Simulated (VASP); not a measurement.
A run of VASP 6.6.1 is set up as follows.

INCAR

```
ALGO = Normal
EDIFF = 1E-6
ENCUT = 520
GGA = PE
GGA_COMPAT = False
ISIF = 2
ISMEAR = -1
LASPH = True
LCHARG = False
LREAL = False
LWAVE = False
NBANDS = 103
NELECT = 176.0
NELM = 120
PREC = Accurate
SIGMA = 0.01
```

File KPOINTS:

```
Automatic mesh
0
Gamma
  1 1 1
  0.25 0.25 0.25
```

The input POSCAR:

```
Ti6SiO16
1.0
    4.6435389800      4.6435389800      0.0000000000
   -4.6435389800      4.6435389800      0.0000000000
    0.0000000000      0.0000000000      5.9273749100
Ti O Si
6 16 1
Direct
   -0.0319788421      0.5012601402     -0.0077830407
    0.5007763497     -0.0009885779      0.0060684537
    0.0014425420      0.0018237168      0.2555755327
    0.0327449604      0.5015658337      0.5157217228
    0.5023982807      0.0010748268      0.4975266530
    0.0024872193      0.0003410115      0.7551872571
    0.2048346109      0.5011441726      0.2556502707
    0.7096639038     -0.0003094622      0.2510591995
   -0.0011873487      0.1935677732     -0.0004978595
    0.5000104468      0.7085259786      0.0438619126
   -0.0021393166      0.8060354433     -0.0017049706
    0.4986965782      0.2936585664      0.0457755759
    0.2895327262      0.0007135721      0.2510176971
    0.7931955597      0.4986021459      0.2463264130
    0.1877510889      0.4990813063      0.7555994126
    0.6984109564      0.0008742255      0.7503051633
    0.0012930870      0.1942439816      0.5056764665
    0.5004001280      0.7064201494      0.4567995177
    0.0011958551      0.8065768407      0.5040617551
    0.4990747380      0.2914843626      0.4588796965
    0.3005054994     -0.0008439684      0.7520659765
    0.8145579301      0.5011736759      0.7487830730
    0.4992224702      0.4999464869      1.2511120205
```

Potentials or basis: VASP PAW PBE potentials, release 64 (Ti_sv, O, Si).

Command:

```bash
$ cat potpaw_PBE.64/Ti_sv/POTCAR potpaw_PBE.64/O/POTCAR potpaw_PBE.64/Si/POTCAR > POTCAR
$ mpirun -np 1 vasp_std > vasp.out
```

Task: What does it give for the largest force?

Result: 0.169 eV/Å.

Forces on the atoms (eV/Å):
```
Ti   0.078  0.036  0.106
Ti  -0.038  0.027 -0.061
Ti   0.006 -0.040 -0.054
Ti  -0.032 -0.094 -0.137
Ti  -0.003 -0.066  0.006
Ti  -0.011 -0.032 -0.030
O    0.049  0.011 -0.010
O   -0.013  0.055  0.046
O   -0.058  0.038 -0.032
O   -0.015 -0.048 -0.004
O   -0.001  0.023  0.071
O    0.003 -0.011 -0.031
O    0.039 -0.022  0.001
O   -0.053  0.006  0.020
O    0.034  0.083  0.061
O    0.041  0.021  0.075
O   -0.018  0.028 -0.039
O    0.001  0.003  0.029
O    0.031 -0.015  0.063
O    0.012  0.049 -0.001
O   -0.008  0.018 -0.022
O   -0.041 -0.068 -0.062
Si  -0.004 -0.002  0.003
```

Caveat: the cell carries a net charge on a neutralising background, which shifts energy and pressure.

The PBE single point behind this (23 atoms in its input) took 4 min (wall time) on one MPI rank of AMD EPYC (Zen 3). The host was shared with other jobs, which can slow a run.
